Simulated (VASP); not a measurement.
# Sb (R-3m) in VASP: further runs

The runs below take Sb through single point, relaxation of cell and atoms, with PBEsol.

All numbers are computed with VASP 6.6.1; they aren't measurements. Logs are shortened: lines on timing, memory, paths and dates and some standing lists are left out, and cuts for length are marked.

## 1. The cell of the first run

It takes space group R-3m (No. 166, trigonal). The conventional cell has a = 4.319 Å, b = 4.319 Å, c = 11.228 Å, α = 90.00°, β = 90.00°, γ = 120.00°. Within 3.8 Å of Sb (site symmetry 3m) lie 6 Sb at 2.91 to 3.35 Å.

## 2. Single point, PBEsol

Contents of INCAR:

```
PREC = Accurate
ENCUT = 500
EDIFF = 1E-6
ISMEAR = -1
SIGMA = 0.02
LREAL = F
LASPH = T
NELM = 120
ALGO = Normal
ISIF = 2
LWAVE = F
LCHARG = F
GGA = PS
NBANDS = 12
GGA_COMPAT = F
```

Contents of KPOINTS:

```
regular mesh
0
Gamma
  6 6 6
```

Contents of POSCAR:

```
Sb
1.0
    2.1597476084      1.2469308631      3.7427799022
   -2.1597476084      1.2469308631      3.7427799022
    0.0000000000     -2.4938617262      3.7427799022
Sb
2
Direct
    0.2335361982      0.2335361982      0.2335361982
    0.7664638018      0.7664638018      0.7664638018
```

Potentials or basis: VASP PAW PBE potentials, release 64 (Sb).

Launch:

```console
$ cat potpaw_PBE.64/Sb/POTCAR > POTCAR
$ mpirun -np 1 vasp_std > vasp.out
```

OUTCAR:

```text
PREC = Accurate
   ENCUT = 500
   EDIFF = 1E-6
   ISMEAR = -1
   LREAL = F
   LASPH = T
   NELM = 120
   ISIF = 2
   GGA = PS

 ion  position               nearest neighbor table
   1  0.234  0.234  0.234-   2 2.91   2 2.91   2 2.91   2 3.35   2 3.35   2 3.35
   2  0.766  0.766  0.766-   1 2.91   1 2.91   1 2.91   1 3.35   1 3.35   1 3.35

  LATTYP: Found a trigonal (rhomboedric) cell.
 ALAT       =     4.4975268432
 COS(alpha) =     0.5388008789

  Lattice vectors:

 A1 = (   2.1597476084,   1.2469308631,   3.7427799022)
 A2 = (  -2.1597476084,   1.2469308631,   3.7427799022)
 A3 = (   0.0000000000,  -2.4938617262,   3.7427799022)

Analysis of symmetry for initial positions (statically):
=====================================================================
 Subroutine PRICEL returns:
 Original cell was already a primitive cell.

 Routine SETGRP: Setting up the symmetry group for a
 trigonal (rhombohedral) supercell.

 Subroutine GETGRP returns: Found 12 space group operations
 (whereof 12 operations were pure point group operations)
 out of a pool of 12 trial point group operations.

The static configuration has the point symmetry D_3d.

Analysis of symmetry for dynamics (positions and initial velocities):
=====================================================================
 Subroutine PRICEL returns:
 Original cell was already a primitive cell.

 Routine SETGRP: Setting up the symmetry group for a
 trigonal (rhombohedral) supercell.

 Subroutine GETGRP returns: Found 12 space group operations
 (whereof 12 operations were pure point group operations)
 out of a pool of 12 trial point group operations.

The dynamic configuration has the point symmetry D_3d.

 Subroutine INISYM returns: Found 12 space group operations
 (whereof 12 operations are pure point group operations),
 and found     1 'primitive' translations

----------------------------------------------------------------------------------------

                                     Primitive cell

  volume of cell :      60.4771

  direct lattice vectors                    reciprocal lattice vectors
     2.159747608  1.246930863  3.742779902     0.231508533  0.133661514  0.089060362
    -2.159747608  1.246930863  3.742779902    -0.231508533  0.133661514  0.089060362
     0.000000000 -2.493861726  3.742779902     0.000000000 -0.267323027  0.089060362

  length of vectors
     4.497526843  4.497526843  4.497526843     0.281768254  0.281768254  0.281768254

  position of ions in fractional coordinates (direct lattice)
     0.233536198  0.233536198  0.233536198
     0.766463802  0.766463802  0.766463802

  ion indices of the primitive-cell ions
   primitive index   ion index
                 1           1
                 2           2

----------------------------------------------------------------------------------------

 KPOINTS: regular mesh

Automatic generation of k-mesh.
 Grid dimensions read from file:
 generate k-points for:    6    6    6

 Generating k-lattice:

  Cartesian coordinates                     Fractional coordinates (reciprocal lattice)
     0.038584755  0.022276919  0.014843394     0.166666667 -0.000000000  0.000000000
    -0.038584755  0.022276919  0.014843394    -0.000000000  0.166666667  0.000000000
     0.000000000 -0.044553838  0.014843394     0.000000000  0.000000000  0.166666667

  Length of vectors
     0.046961376  0.046961376  0.046961376

  Shift w.r.t. Gamma in fractional coordinates (k-lattice)
     0.000000000  0.000000000  0.000000000

 Subroutine IBZKPT returns following result:
 ===========================================

 Found     32 irreducible k-points:

 Following reciprocal coordinates:
            Coordinates               Weight
  0.000000  0.000000  0.000000      1.000000
  0.166667 -0.000000  0.000000      6.000000
  0.333333 -0.000000  0.000000      6.000000
  0.500000  0.000000  0.000000      3.000000
  0.166667  0.166667  0.000000      6.000000
  0.333333  0.166667  0.000000     12.000000
[... 16 lines left out ...]
  0.500000  0.500000  0.166667      6.000000
 -0.333333  0.500000  0.166667     12.000000
 [... further k-points ...]
   k-points           NKPTS =     32   k-points in BZ     NKDIM =     32   number of bands    NBANDS=     12
   number of dos      NEDOS =    301   number of ions     NIONS =      2
   total plane-waves  NPLWV =  46656
   dimension x,y,z NGX =    36 NGY =   36 NGZ =   36
   dimension x,y,z NGXF=    72 NGYF=   72 NGZF=   72
   ions per type =               2
   NGX,Y,Z   is equivalent  to a cutoff of  13.31, 13.31, 13.31 a.u.
   NGXF,Y,Z  is equivalent  to a cutoff of  26.61, 26.61, 26.61 a.u.
 SYSTEM =  unknown system
   PREC   = accura    normal or accurate (medium, high low for compatibility)
   ISTART =      0    job   : 0-new  1-cont  2-samecut
   ICHARG =      2    charge: 1-file 2-atom 10-const
   ISPIN  =      1    spin polarized calculation?
   LNONCOLLINEAR =      F non collinear calculations
   LSORBIT =      F    spin-orbit coupling
   LASPH  =      T    aspherical Exc in radial PAW
   ENCUT  =  500.0 eV  36.75 Ry    6.06 a.u.   8.20  8.20  8.20*2*pi/ulx,y,z
   NELM   =    120;   NELMIN=  2; NELMDL= -5     # of ELM steps
   EDIFF  = 0.1E-05   stopping-criterion for ELM
   LREAL  =      F    real-space projection
   EDIFFG = 0.1E-04   stopping-criterion for IOM
   NSW    =      0    number of steps for IOM
   IBRION =     -1    ionic relax: 0-MD 1-quasi-New 2-CG
   NFREE  =      0    steps in history (QN), initial steepest desc. (CG)
   ISIF   =      2    stress and relaxation
   ISYM   =      2    0-nonsym 1-usesym 2-fastsym
   POTIM  = 0.5000    time-step for ionic-motion
   TEBEG  =    0.0;   TEEND  =   0.0 temperature during run
   PSTRESS=    0.0 pullay stress
   NELECT =      10.0000    total number of electrons
   NUPDOWN=      -1.0000    fix difference up-down
   EMIN   =  10.00;   EMAX   =-10.00  energy-range for DOS
   EFERMI =   0.00;   METHOD = LEGACY
   ISMEAR =    -1;   SIGMA  =   0.02  broadening in eV -4-tet -1-fermi 0-gaus
   EFERMI_NEDOS =   21; number of points for ismear=-14 and -15
   IALGO  =     38    algorithm
   IMIX   =      4    mixing-type and parameters
     AMIX     =   0.40;   BMIX     =  1.00
     AMIX_MAG =   1.60;   BMIX_MAG =  1.00
  volume/ion in A,a.u.               =      30.24       204.06
  Fermi-wavevector in a.u.,A,eV,Ry     =   0.898555  1.698022 10.985352  0.807401
  Thomas-Fermi vector in A             =   2.021279
   LORBIT       =      0    0 simple, 1 ext, 2 COOP (PROOUT), +10 PAW based schemes
   GGA     = PS    functional components
   LHFCALC =     F    Hartree Fock is set to
   AEXX    =    0.0000 exact exchange contribution
   IVDW    =     0    specifies the selected vdW correction
   LEPSILON=     F    determine dielectric tensor
   LRPA    =     F    only Hartree local field effects (RPA)
 non-spin polarized calculation
  energy-cutoff  :      500.00
  volume of cell :       60.48
 maximum number of plane-waves:      1556
 NGX is ok and might be reduce to    36

 number of electron      10.0000000 magnetization

 Free energy of the ion-electron system (eV)
  ---------------------------------------------------
  ext. energy  EPLUGINS =         0.00000000
  ---------------------------------------------------
  free energy    TOTEN  =        -9.13027186 eV

  energy without entropy =       -9.12943786  energy(sigma->0) =       -9.12985486

 E-fermi :   7.1541     XC(G=0):  -9.6612

 val. band max:        6.8743033880   @ k =   0.5000   0.0000   0.0000
 cond. band min:       7.1552226440   @ k =   0.3333   0.1667   0.1667
 fundamental gap:      0.2809192559
 Fermi energy:         7.1541368470

 k-point     1 :       0.0000    0.0000    0.0000
  band No.  band energies     occupation
      1      -5.6025      2.00000
      2       2.3103      2.00000
      3       5.1092      2.00000
      4       5.3114      2.00000
      5       5.3114      2.00000
      6       9.1897      0.00000
      7       9.8183      0.00000
      8       9.8183      0.00000
      9      12.1543      0.00000
     10      12.1543      0.00000
     11      12.3372      0.00000
     12      13.5910      0.00000

 k-point     2 :       0.1667   -0.0000    0.0000
  band No.  band energies     occupation
      1      -5.2973      2.00000
      2       1.1262      2.00000
      3       5.1388      2.00000
      4       5.2511      2.00000
      5       5.7639      2.00000
      6       8.8877      0.00000
      7       9.1085      0.00000
      8       9.1502      0.00000
      9      11.5937      0.00000
     10      12.1543      0.00000
     11      12.4379      0.00000
     12      15.3620      0.00000

 k-point     3 :       0.3333   -0.0000    0.0000
  band No.  band energies     occupation
      1      -4.4001      2.00000
      2      -0.9242      2.00000
      3       5.1884      2.00000
      4       5.2165      2.00000
      5       6.2897      2.00000
      6       7.7832      0.00000
      7       7.8961      0.00000
      8       8.0658      0.00000
      9      12.7389      0.00000
     10      13.5173      0.00000
     11      14.0125      0.00000
     12      17.6511      0.00000
[... 286 lines left out ...]
 k-point    23 :       0.5000    0.5000    0.1667
  band No.  band energies     occupation
      1      -3.5258      2.00000
      2      -1.0021      2.00000
      3       1.9750      2.00000
      4       3.7748      2.00000
      5       4.1726      2.00000
      6       9.2909      0.00000
      7      10.8889      0.00000
      8      11.8185      0.00000
      9      12.8196      0.00000
     10      15.9152      0.00000
     11      16.2757      0.00000
     12      16.8511      0.00000

 k-point    24 :      -0.3333    0.5000    0.1667
  band No.  band energies     occupation
      1      -2.9405      2.00000
      2      -1.5777      2.00000
      3       1.7965      2.00000
      4       2.6929      2.00000
      5       5.2864      2.00000
      6       9.0450      0.00000
      7      10.3610      0.00000
      8      12.7717      0.00000
      9      13.0466      0.00000
     10      14.1381      0.00000
     11      16.9180      0.00000
     12      17.7253      0.00000

 [... further k-points ...]

------------------------ aborting loop because EDIFF is reached ----------------------------------------

  FORCE on cell =-STRESS in cart. coord.  units (eV):
  Direction    XX          YY          ZZ          XY          YZ          ZX
  --------------------------------------------------------------------------------------
  -------------------------------------------------------------------------------------
  Total        0.0716113      0.0716113      0.0431457      0.0000000      0.0000000     -0.0000000
  in kB        1.8971469      1.8971469      1.1430299      0.0000000      0.0000000     -0.0000000
  external PRESSURE =       1.6457746 kB  Pullay stress =       0.0000000 kB

 VOLUME and BASIS-vectors are now :
 -----------------------------------------------------------------------------
  energy-cutoff  :      500.00
  volume of cell :       60.48
      direct lattice vectors                 reciprocal lattice vectors
     2.159747608  1.246930863  3.742779902     0.231508533  0.133661514  0.089060362
    -2.159747608  1.246930863  3.742779902    -0.231508533  0.133661514  0.089060362
     0.000000000 -2.493861726  3.742779902     0.000000000 -0.267323027  0.089060362

 POSITION                                       TOTAL-FORCE (eV/Angst)
 -----------------------------------------------------------------------------------
      0.00000      0.00000      2.62222         0.000000      0.000000      0.056989
      0.00000      0.00000      8.60612         0.000000      0.000000     -0.056989
 -----------------------------------------------------------------------------------
    total drift:                               -0.000000     -0.000000      0.000000

  FREE ENERGIE OF THE ION-ELECTRON SYSTEM (eV)
  ---------------------------------------------------
  free  energy   TOTEN  =        -9.1302718568 eV

  energy  without entropy=       -9.1294378561  energy(sigma->0) =       -9.12985486
```

It took 23 s on 1 thread of Intel Xeon 8481C, shared host; peak memory 0.2 GiB.

Results:

```
Free energy            : -9.1303 eV
Pressure               : 0.2 GPa
Largest force          : 0.057 eV/Å
Band gap on the k mesh : zero (bands 5 and 6 overlap by 0.28 eV)
```

Forces in eV/Å, atoms in the order of the input:
```
Sb   0.000  0.000  0.057
Sb   0.000  0.000 -0.057
```

Caveat: the PAW data sets were made with another functional, which shifts forces and pressure a little; spin-orbit coupling is left out, which moves the levels of the heavy elements.

## 3. Relaxation of cell and atoms, PBEsol

Contents of INCAR:

```
PREC = Accurate ; ENCUT = 500
EDIFF = 1E-7 ; ISMEAR = -1
SIGMA = 0.02 ; LREAL = F
LASPH = T ; NELM = 120
ALGO = Normal ; ISIF = 3
LWAVE = F ; LCHARG = F
GGA = PS ; IBRION = 2
NSW = 80 ; EDIFFG = -0.02
GGA_COMPAT = F ; NELMIN = 4
```

Contents of KPOINTS:

```
Automatic mesh
0
Gamma
  6 6 6
```

Contents of POSCAR:

```
Sb
1.0
    2.1542000000      1.2437300000      3.7580000000
   -2.1542000000      1.2437300000      3.7580000000
    0.0000000000     -2.4874600000      3.7580000000
Sb
2
Direct
    0.2334900000      0.2334900000      0.2334900000
    0.7665100000      0.7665100000      0.7665100000
```

Potentials or basis: VASP PAW PBE potentials, release 64 (Sb).

Launch:

```console
$ cat potpaw_PBE.64/Sb/POTCAR > POTCAR
$ mpirun -np 1 vasp_std > vasp.out
```

Run time: 80 s. Hardware: 1 thread of Intel Xeon 8481C, shared host; peak memory 0.2 GiB.

Results (log left out):

- Free energy: -9.1306 eV
- Relaxed volume: 30.25 Å³/atom
- Relaxed cell: a = 4.494 Å, b = 4.494 Å, c = 4.494 Å, α = 57.51°, β = 57.51°, γ = 57.51°
- Space group after relaxing (to 0.1 Å): R-3m (No. 166)
- Energy gained by relaxing: 0.4 meV/atom
- Ionic steps: 5
- Pressure after relaxing: 0.0 GPa
- Largest force after relaxing: 0.011 eV/Å
- Band gap on the k mesh: zero (bands 5 and 6 overlap by 0.27 eV)

Forces in eV/Å, atoms in the order of the input:
```
Sb   0.000  0.000  0.011
Sb   0.000  0.000 -0.011
```

The path:
```tsv
step	energy change (eV)	largest force (eV/Å)	pressure (GPa)	volume (Å³)
1	0.0000	0.0611	0.29	60.41
2	-0.0004	0.0064	-0.28	60.89
3	-0.0005	0.0154	-0.09	60.73
4	-0.0007	0.0135	-0.06	60.65
5	-0.0009	0.0110	-0.01	60.50
```

Final structure:
```
Sb
1.0
     2.16200    1.24823    3.73664
    -2.16200    1.24823    3.73664
     0.00000   -2.49647    3.73664
Sb
2
Direct
  0.23394 0.23394 0.23394
  0.76606 0.76606 0.76606
```

Levels at points of the mesh, in eV from the Fermi level:
| k point | band 1 | band 2 | band 3 | band 4 | band 5 | band 6 | band 7 | band 8 | band 9 |
| --- | --- | --- | --- | --- | --- | --- | --- | --- | --- |
| (0.00, 0.00, 0.00) | -12.74 | -4.84 | -2.03 | -1.84 | -1.84 | 2.08 | 2.68 | 2.68 | 4.99 |
| (0.50, 0.00, 0.00) | -10.38 | -9.68 | -1.93 | -1.78 | -0.32 | -0.27 | 0.16 | 0.42 | 7.56 |
| (0.50, 0.50, 0.00) | -10.37 | -8.01 | -5.49 | -3.76 | -3.71 | 1.47 | 4.92 | 5.44 | 6.92 |
| (0.50, 0.50, 0.50) | -11.15 | -9.03 | -1.34 | -1.34 | -0.58 | 0.04 | 0.04 | 1.01 | 6.97 |

Caveat: the PAW data sets were made with another functional, which shifts forces and pressure a little; spin-orbit coupling is left out, which moves the levels of the heavy elements.

The gap in the log of VASP goes by the Fermi energy; the results here count the filled bands.